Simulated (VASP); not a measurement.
# LaCoPO (P4/nmm) in VASP: a series of runs

The runs below take LaCoPO through relaxation of shape and atoms at fixed volume, with PBE.

All numbers are computed with VASP 6.6.1; they aren't measurements. Logs are shortened: lines on timing, memory, paths and dates and some standing lists are left out, and cuts for length are marked.

## 1. The cell of the first run

Symmetry: P4/nmm, No. 129, tetragonal system. Conventional cell: a = 3.889 Å, b = 3.889 Å, c = 8.360 Å, α = 90.00°, β = 90.00°, γ = 90.00°. Within 3.1 Å of La (site symmetry 4mm) lie 4 O at 2.33 Å. Within 2.9 Å of Co (site symmetry -4m2) lie 4 P at 2.22 Å and 4 Co at 2.75 Å. Within 2.9 Å of P (site symmetry 4mm) lie 4 Co at 2.22 Å. O (site symmetry -4m2) has 4 La at 2.33 Å and 4 O at 2.75 Å within 3.1 Å.

## 2. Relaxation of shape and atoms at fixed volume, PBE (15.80 Å³/atom)

Contents of INCAR:

```
PREC = Accurate
ENCUT = 600
EDIFF = 1E-7
ISMEAR = 0
SIGMA = 0.05
LREAL = False
LASPH = True
NELM = 100
ALGO = Normal
ISIF = 4
LWAVE = False
LCHARG = False
GGA = PE
IBRION = 2
NSW = 60
EDIFFG = -0.01
```

Contents of KPOINTS:

```
regular mesh
0
Gamma
  8 8 4
```

Contents of POSCAR:

```
LaCoPO
1.0
    3.8886840456      0.0000000000      0.0000000000
    0.0000000000      3.8886840456      0.0000000000
    0.0000000000      0.0000000000      8.3603488590
La Co P O
2 2 2 2
Direct
    0.0000000000      0.5000000000      0.8472647804
    0.5000000000      0.0000000000      0.1527352196
    0.5000000000      0.5000000000      0.5000000000
    0.0000000000      0.0000000000      0.5000000000
    0.5000000000      0.0000000000      0.6276652624
    0.0000000000      0.5000000000      0.3723347376
    0.0000000000      0.0000000000      0.0000000000
    0.5000000000      0.5000000000      0.0000000000
```

Potentials or basis: VASP PAW PBE potentials, release 64 (La, Co, P, O).

Launch:

```console
$ cat potpaw_PBE.64/La/POTCAR potpaw_PBE.64/Co/POTCAR potpaw_PBE.64/P/POTCAR potpaw_PBE.64/O/POTCAR > POTCAR
$ mpirun -np 1 vasp_std > vasp.out
```

OUTCAR:

```text
PREC = Accurate
   ENCUT = 600
   EDIFF = 1E-7
   ISMEAR = 0
   LREAL = False
   LASPH = True
   NELM = 100
   ISIF = 4
   GGA = PE
   IBRION = 2
   NSW = 60
   EDIFFG = -0.01

 ion  position               nearest neighbor table
   1  0.000  0.500  0.847-   7 2.33   8 2.33   7 2.33   8 2.33   5 3.31   5 3.31   5 3.31   5 3.31

   2  0.500  0.000  0.153-   7 2.33   8 2.33   8 2.33   7 2.33   6 3.31   6 3.31   6 3.31   6 3.31

   3  0.500  0.500  0.500-   5 2.22   6 2.22   5 2.22   6 2.22   4 2.75   4 2.75   4 2.75   4 2.75

   4  0.000  0.000  0.500-   5 2.22   6 2.22   6 2.22   5 2.22   3 2.75   3 2.75   3 2.75   3 2.75

   5  0.500  0.000  0.628-   3 2.22   4 2.22   3 2.22   4 2.22   1 3.31   1 3.31   1 3.31   1 3.31

   6  0.000  0.500  0.372-   3 2.22   4 2.22   4 2.22   3 2.22   2 3.31   2 3.31   2 3.31   2 3.31

   7  0.000  0.000  0.000-   1 2.33   2 2.33   1 2.33   2 2.33
   8  0.500  0.500  0.000-   1 2.33   2 2.33   2 2.33   1 2.33

  LATTYP: Found a simple tetragonal cell.
 ALAT       =     3.8886840456
 C/A-ratio  =     2.1499172370

  Lattice vectors:

 A1 = (   3.8886840456,   0.0000000000,   0.0000000000)
 A2 = (   0.0000000000,   3.8886840456,   0.0000000000)
 A3 = (   0.0000000000,   0.0000000000,   8.3603488590)

Analysis of symmetry for initial positions (statically):
=====================================================================
 Subroutine PRICEL returns:
 Original cell was already a primitive cell.

 Routine SETGRP: Setting up the symmetry group for a
 simple tetragonal supercell.

 Subroutine GETGRP returns: Found 16 space group operations
 (whereof  8 operations were pure point group operations)
 out of a pool of 16 trial point group operations.

The static configuration has the point symmetry D_2d.
 The point group associated with its full space group is D_4h.

Analysis of symmetry for dynamics (positions and initial velocities):
=====================================================================
 Subroutine PRICEL returns:
 Original cell was already a primitive cell.

 Routine SETGRP: Setting up the symmetry group for a
 simple tetragonal supercell.

 Subroutine GETGRP returns: Found 16 space group operations
 (whereof  8 operations were pure point group operations)
 out of a pool of 16 trial point group operations.

The dynamic configuration has the point symmetry D_2d.
 The point group associated with its full space group is D_4h.

 Subroutine INISYM returns: Found 16 space group operations
 (whereof  8 operations are pure point group operations),
 and found     1 'primitive' translations

----------------------------------------------------------------------------------------

                                     Primitive cell

  volume of cell :     126.4241

  direct lattice vectors                    reciprocal lattice vectors
     3.888684046  0.000000000  0.000000000     0.257156403  0.000000000  0.000000000
     0.000000000  3.888684046  0.000000000     0.000000000  0.257156403  0.000000000
     0.000000000  0.000000000  8.360348859     0.000000000  0.000000000  0.119612234

  length of vectors
     3.888684046  3.888684046  8.360348859     0.257156403  0.257156403  0.119612234

  position of ions in fractional coordinates (direct lattice)
     0.000000000  0.500000000  0.847264780
     0.500000000  0.000000000  0.152735220
     0.500000000  0.500000000  0.500000000
     0.000000000  0.000000000  0.500000000
     0.500000000  0.000000000  0.627665262
     0.000000000  0.500000000  0.372334738
     0.000000000  0.000000000  0.000000000
     0.500000000  0.500000000  0.000000000

  ion indices of the primitive-cell ions
   primitive index   ion index
                 1           1
                 2           2
                 3           3
                 4           4
                 5           5
                 6           6
                 7           7
                 8           8

----------------------------------------------------------------------------------------

 KPOINTS: regular mesh

Automatic generation of k-mesh.
 Grid dimensions read from file:
 generate k-points for:    8    8    4

 Generating k-lattice:

  Cartesian coordinates                     Fractional coordinates (reciprocal lattice)
     0.032144550  0.000000000  0.000000000     0.125000000  0.000000000  0.000000000
     0.000000000  0.032144550  0.000000000     0.000000000  0.125000000  0.000000000
     0.000000000  0.000000000  0.029903058     0.000000000  0.000000000  0.250000000

  Length of vectors
     0.032144550  0.032144550  0.029903058

  Shift w.r.t. Gamma in fractional coordinates (k-lattice)
     0.000000000  0.000000000  0.000000000

 Subroutine IBZKPT returns following result:
 ===========================================

 Found     45 irreducible k-points:

 Following reciprocal coordinates:
            Coordinates               Weight
  0.000000  0.000000  0.000000      1.000000
  0.125000  0.000000  0.000000      4.000000
  0.250000  0.000000  0.000000      4.000000
  0.375000  0.000000  0.000000      4.000000
  0.500000  0.000000  0.000000      2.000000
  0.125000  0.125000  0.000000      4.000000
[... 16 lines left out ...]
  0.375000  0.125000  0.250000     16.000000
  0.500000  0.125000  0.250000      8.000000
 [... further k-points ...]
   k-points           NKPTS =     45   k-points in BZ     NKDIM =     45   number of bands    NBANDS=     37
   number of dos      NEDOS =    301   number of ions     NIONS =      8
   total plane-waves  NPLWV =  71680
   dimension x,y,z NGX =    32 NGY =   32 NGZ =   70
   dimension x,y,z NGXF=    64 NGYF=   64 NGZF=  140
   ions per type =               2   2   2   2
   NGX,Y,Z   is equivalent  to a cutoff of  13.68, 13.68, 13.92 a.u.
   NGXF,Y,Z  is equivalent  to a cutoff of  27.36, 27.36, 27.84 a.u.
 SYSTEM =  unknown system
   PREC   = accura    normal or accurate (medium, high low for compatibility)
   ISTART =      0    job   : 0-new  1-cont  2-samecut
   ICHARG =      2    charge: 1-file 2-atom 10-const
   ISPIN  =      1    spin polarized calculation?
   LNONCOLLINEAR =      F non collinear calculations
   LSORBIT =      F    spin-orbit coupling
   LASPH  =      T    aspherical Exc in radial PAW
   ENCUT  =  600.0 eV  44.10 Ry    6.64 a.u.   7.77  7.77 16.70*2*pi/ulx,y,z
   NELM   =    100;   NELMIN=  2; NELMDL= -5     # of ELM steps
   EDIFF  = 0.1E-06   stopping-criterion for ELM
   LREAL  =      F    real-space projection
   EDIFFG = -.1E-01   stopping-criterion for IOM
   NSW    =     60    number of steps for IOM
   IBRION =      2    ionic relax: 0-MD 1-quasi-New 2-CG
   NFREE  =      1    steps in history (QN), initial steepest desc. (CG)
   ISIF   =      4    stress and relaxation
   ISYM   =      2    0-nonsym 1-usesym 2-fastsym
   POTIM  = 0.5000    time-step for ionic-motion
   TEBEG  =    0.0;   TEEND  =   0.0 temperature during run
   PSTRESS=    0.0 pullay stress
   NELECT =      62.0000    total number of electrons
   NUPDOWN=      -1.0000    fix difference up-down
   EMIN   =  10.00;   EMAX   =-10.00  energy-range for DOS
   EFERMI =   0.00;   METHOD = LEGACY
   ISMEAR =     0;   SIGMA  =   0.05  broadening in eV -4-tet -1-fermi 0-gaus
   EFERMI_NEDOS =   21; number of points for ismear=-14 and -15
   IALGO  =     38    algorithm
   IMIX   =      4    mixing-type and parameters
     AMIX     =   0.40;   BMIX     =  1.00
     AMIX_MAG =   1.60;   BMIX_MAG =  1.00
  volume/ion in A,a.u.               =      15.80       106.64
  Fermi-wavevector in a.u.,A,eV,Ry     =   1.291008  2.439651 22.676841  1.666701
  Thomas-Fermi vector in A             =   2.422804
   LORBIT       =      0    0 simple, 1 ext, 2 COOP (PROOUT), +10 PAW based schemes
   GGA     = PE    functional components
   LHFCALC =     F    Hartree Fock is set to
   AEXX    =    0.0000 exact exchange contribution
   IVDW    =     0    specifies the selected vdW correction
   LEPSILON=     F    determine dielectric tensor
   LRPA    =     F    only Hartree local field effects (RPA)
 conjugate gradient relaxation of ions
 non-spin polarized calculation
 Gauss-broadening in eV      SIGMA  =   0.05
  energy-cutoff  :      600.00
  volume of cell :      126.42
 maximum number of plane-waves:      4252
 NGX is ok and might be reduce to    32
   NGX = 15   NGY = 15   NGZ = 33

--------------------------------------- Ionic step        1  -------------------------------------------

 number of electron      62.0000007 magnetization

 Free energy of the ion-electron system (eV)
  ---------------------------------------------------
  ext. energy  EPLUGINS =         0.00000000
  ---------------------------------------------------
  free energy    TOTEN  =       -60.34890177 eV

  energy without entropy =      -60.34164721  energy(sigma->0) =      -60.34527449

------------------------ aborting loop because EDIFF is reached ----------------------------------------

  FORCE on cell =-STRESS in cart. coord.  units (eV):
  Direction    XX          YY          ZZ          XY          YZ          ZX
  --------------------------------------------------------------------------------------
  -------------------------------------------------------------------------------------
  Total        3.9968835      3.9968835      3.5633221      0.0000000      0.0000000      0.0000000
  in kB       50.6526709     50.6526709     45.1581293      0.0000000      0.0000000      0.0000000
  external PRESSURE =      48.8211570 kB  Pullay stress =       0.0000000 kB
[... 237 lines left out ...]
  energy  without entropy=      -60.3474785052  energy(sigma->0) =      -60.35104625

--------------------------------------- Ionic step        7  -------------------------------------------

 number of electron      62.0000005 magnetization

 Free energy of the ion-electron system (eV)
  ---------------------------------------------------
  ext. energy  EPLUGINS =         0.00000000
  ---------------------------------------------------
  free energy    TOTEN  =       -60.35463548 eV

  energy without entropy =      -60.34742522  energy(sigma->0) =      -60.35103035

 E-fermi :   8.8466     XC(G=0): -11.0816

 val. band max:        8.8040853943   @ k =   0.2500   0.2500   0.0000
 cond. band min:       8.8490095477   @ k =   0.5000   0.3750   0.5000
 fundamental gap:      0.0449241533
 Fermi energy:         8.8466489934

 k-point     1 :       0.0000    0.0000    0.0000
  band No.  band energies     occupation
      1     -22.9402      2.00000
      2     -22.6883      2.00000
      3     -10.5978      2.00000
      4      -9.0179      2.00000
      5      -6.7872      2.00000
      6      -6.7872      2.00000
[... 949 lines left out ...]
     36      11.7671      0.00000
     37      11.9511      0.00000

 [... further k-points ...]

------------------------ aborting loop because EDIFF is reached ----------------------------------------

  FORCE on cell =-STRESS in cart. coord.  units (eV):
  Direction    XX          YY          ZZ          XY          YZ          ZX
  --------------------------------------------------------------------------------------
  -------------------------------------------------------------------------------------
  Total        3.2897722      3.2897722      3.2565630      0.0000000      0.0000000     -0.0000000
  in kB       41.6914211     41.6914211     41.2705590      0.0000000      0.0000000     -0.0000000
  external PRESSURE =      41.5511337 kB  Pullay stress =       0.0000000 kB
[... 23 lines left out ...]
  FREE ENERGIE OF THE ION-ELECTRON SYSTEM (eV)
  ---------------------------------------------------
  free  energy   TOTEN  =       -60.3546354782 eV

  energy  without entropy=      -60.3474252152  energy(sigma->0) =      -60.35103035

 reached required accuracy - stopping structural energy minimisation
```

Wall time 25 min (1 thread of Intel Xeon 8259CL, shared host); peak memory 0.48 GiB.

What came out:

```
Free energy                  : -60.3546 eV
Energy gained by relaxing    : 0.7 meV/atom
Ionic steps                  : 7
Pressure after relaxing      : 4.2 GPa
Largest force after relaxing : 0.005 eV/Å
Band gap on the k mesh       : zero (bands 31 and 32 overlap by 2.20 eV)
```

Forces on the atoms (eV/Å):
```
La   0.000  0.000 -0.002
La   0.000  0.000  0.002
Co   0.000  0.000  0.000
Co   0.000  0.000  0.000
P    0.000  0.000 -0.005
P    0.000  0.000  0.005
O    0.000  0.000  0.000
O    0.000  0.000  0.000
```

Step by step:
```tsv
step	energy change (eV)	largest force (eV/Å)	pressure (GPa)	volume (Å³)
1	0.0000	0.2607	4.88	126.42
2	-0.0052	0.0460	4.22	126.42
3	-0.0052	0.0479	4.21	126.42
4	-0.0056	0.0146	4.19	126.42
5	-0.0057	0.0142	4.15	126.42
6	-0.0057	0.0111	4.16	126.42
7	-0.0057	0.0053	4.16	126.42
```

Final structure:
```
CELL_PARAMETERS angstrom
3.89646 0.00000 0.00000
0.00000 3.89646 0.00000
0.00000 0.00000 8.32702
ATOMIC_POSITIONS crystal
La 0.00000 0.50000 0.84601
La 0.50000 0.00000 0.15399
Co 0.50000 0.50000 0.50000
Co 0.00000 0.00000 0.50000
P 0.50000 0.00000 0.62912
P 0.00000 0.50000 0.37088
O 0.00000 0.00000 0.00000
O 0.50000 0.50000 0.00000
```

Levels at points of the mesh, in eV from the Fermi level:
| k point | band 29 | band 30 | band 31 | band 32 | band 33 | band 34 |
| --- | --- | --- | --- | --- | --- | --- |
| (0.00, 0.00, 0.00) | -0.64 | -0.64 | -0.37 | 1.32 | 1.85 | 2.18 |
| (0.50, 0.00, 0.00) | -1.15 | -1.15 | 0.86 | 0.86 | 0.94 | 0.94 |
| (0.50, 0.50, 0.00) | -1.20 | -1.20 | -1.14 | -1.14 | -0.07 | -0.07 |
| (0.00, 0.00, 0.50) | -0.64 | -0.45 | -0.37 | 0.81 | 1.54 | 2.15 |
| (0.50, 0.00, 0.50) | -1.17 | -1.17 | 1.00 | 1.00 | 1.03 | 1.03 |
| (0.50, 0.50, 0.50) | -1.20 | -1.20 | -1.20 | -1.20 | -0.07 | -0.07 |

Caveat: spin-orbit coupling is left out, which moves the levels of the heavy elements; the run has no spin polarisation.

[end of part 1 of 2]

The gap in the log of VASP goes by the Fermi energy; the results here count the filled bands.